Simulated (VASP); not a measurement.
## BaTiO3: single point with PBE

Crystal: BaTiO3.

```
CELL_PARAMETERS angstrom
3.99980 -0.04000 -0.04000
-0.04000 3.99980 -0.04000
-0.04018 -0.04018 4.01800
ATOMIC_POSITIONS crystal
Ba 0.00000 0.00000 0.00000
Ti 0.50000 0.50000 0.50000
O 0.50000 0.50000 0.00000
O 0.50000 0.00000 0.50000
O 0.00000 0.50000 0.50000
```

This cell differs from its parent crystal: equal xy, yz and zx shear strains of -2 %.

```yaml
Program: VASP 6.6.1
Task: single point
Functional: PBE
Potentials_or_basis: VASP PAW PBE potentials, release 64 (Ba_sv, Ti_sv, O)
Cutoff: 520 eV
k_mesh: 7 × 7 × 7
Occupations: fermi-dirac, width 0.03 eV
Spin: no spin polarisation
```

```
Pressure               : 3.6 GPa
Band gap on the k mesh : 1.70 eV
```

Stress tensor (GPa, compression positive):
```
3.87 2.53 2.52
2.53 3.87 2.52
2.52 2.52 2.99
```

Levels at points of the mesh, in eV from the valence-band top:
```csv
k point,band 18,band 19,band 20,band 21,band 22,band 23
"(0.00, 0.00, 0.00)",-0.17,-0.16,0.00,1.70,1.80,1.80
```

Wall time 5.2 min on 1 thread of Oxide Virtual Turin-like Processor, on a shared host, peak memory 0.26 GiB.

Caveat: the cell differs from its parent crystal (equal xy, yz and zx shear strains of -2 %); the cell stands under pressure; spin-orbit coupling is left out, which moves the levels of the heavy elements. A k mesh can miss the band edges.
